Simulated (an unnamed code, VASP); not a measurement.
## PbS in VASP and in the unnamed code

Contents of POSCAR:

```
PbS
1.0
    0.0000000000      2.9657500000      2.9657500000
    2.9657500000      0.0000000000      2.9657500000
    2.9657500000      2.9657500000      0.0000000000
Pb S
1 1
Direct
    0.0000000000      0.0000000000      0.0000000000
    0.5000000000      0.5000000000      0.5000000000
```

INCAR.step1

```
SYSTEM = PbS
PREC     = Accurate       ! precision mode
ENCUT    = 520            ! plane-wave cutoff, eV
ISMEAR   = 0              ! smearing method
SIGMA    = 0.01           ! smearing width, eV
LREAL    = .FALSE.        ! projectors in reciprocal space
LASPH    = .TRUE.         ! aspherical terms in the spheres
NELM     = 80             ! most SCF steps
NBANDS   = 17             ! bands
GGA      = PE             ! functional
ALGO     = Normal         ! electronic algorithm
EDIFF    = 1E-4           ! SCF threshold, eV
LWAVE    = .TRUE.         ! write WAVECAR
LCHARG   = .FALSE.        ! write CHGCAR
```

Contents of INCAR.step2:

```
SYSTEM = PbS
PREC     = Accurate       ! precision mode
ENCUT    = 520            ! plane-wave cutoff, eV
EDIFF    = 1E-7           ! SCF threshold, eV
ISMEAR   = 0              ! smearing method
SIGMA    = 0.01           ! smearing width, eV
LREAL    = .FALSE.        ! projectors in reciprocal space
LASPH    = .TRUE.         ! aspherical terms in the spheres
NELM     = 80             ! most SCF steps
ALGO     = Normal         ! electronic algorithm
ISIF     = 2              ! what is computed and relaxed
LWAVE    = .FALSE.        ! write WAVECAR
LCHARG   = .TRUE.         ! write CHGCAR
METAGGA  = R2SCAN         ! meta-GGA
LMIXTAU  = .TRUE.       
LELF     = .TRUE.         ! ELF
LVHAR    = .TRUE.       
NBANDS   = 17             ! bands
ISTART   = 1
```

KPOINTS

```
Automatic mesh
0
G
  8 8 8
  0 0 0
```

input.yaml

```yaml
crystal:
  lattice:
    - [0.0, 2.96575, 2.96575]
    - [2.96575, 0.0, 2.96575]
    - [2.96575, 2.96575, 0.0]
  atoms:
    - { symbol: Pb, position: [0.0, 0.0, 0.0] }
    - { symbol: S, position: [0.5, 0.5, 0.5] }
hamiltonian:
  xc: r2scan
  pseudopotentials: { kind: paw }
kpoints:
  mp_grid: { grid: [8, 8, 8] }
scf:
  occupations: { method: gaussian, width: 0.01 }
output:
  forces: true
  stress: true
  eigenvalues: true
  bader: true
  populations: intrinsic
```

Alike in both runs: functional r2SCAN; k mesh 8 × 8 × 8; occupations gaussian, width 0.01 eV; no spin polarisation.

```csv
,VASP,unnamed code
version,VASP 6.6.1,unnamed code
potentials or method,"VASP PAW PBE potentials, release 64 (Pb_d, S)",unnamed-code PAW
plane-wave cutoff (eV),520,500
valence electrons in the cell,20,20
task,single point,atomic charges
```

```tsv
	VASP	unnamed code	unnamed code less VASP
gap on the k mesh at the Fermi level (eV)	0.62	0.61	-0.010
least direct gap on the mesh (eV)	0.62	0.61	-0.010
pressure (GPa)	1.3	1.3	+0.02
```

VASP's potentials were made for PBE, not for r2SCAN.

Spin-orbit coupling is off throughout.

Cost of the runs:

- unnamed code: 6 s of wall time on 2 threads of an Arm Neoverse V1, started by `dft run input.yaml --threads 2 --pin off --max-ram 5632MiB --backend cpu --events-out ev --progress --plain --runs-dir out`.

Each run was timed once on a host shared with other jobs, which can slow it. A run may also have computed things that aren't shown. The unnamed code was a development build. These times show the scale of the cost.
